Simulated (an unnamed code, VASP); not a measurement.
**Zr: VASP beside the unnamed code**

```
Zr
1.0
    -1.69601    1.69601    1.69601
     1.69601   -1.69601    1.69601
     1.69601    1.69601   -1.69601
Zr
1
Direct
  0.00000 0.00000 0.00000
```

Alike in both runs: task single point; functional LDA; k mesh 21 × 21 × 21; occupations fermi-dirac, width 0.1 eV; no spin polarisation.

|  | VASP | unnamed code |
| --- | --- | --- |
| version | VASP 6.6.1 | unnamed code |
| potentials or method | VASP PAW LDA potentials, release 64 (Zr_sv), cutoff 520 eV | plane waves (420 eV) with PAW, scalar-relativistic |
| valence electrons in the cell | 12 | 12 |

|  | VASP | unnamed code | unnamed code less VASP |
| --- | --- | --- | --- |
| pressure (GPa) | 9.2 | 9.1 | -0.14 |

LDA's correlation is that of Perdew and Zunger in VASP and of Perdew and Wang (1992) in the unnamed code.
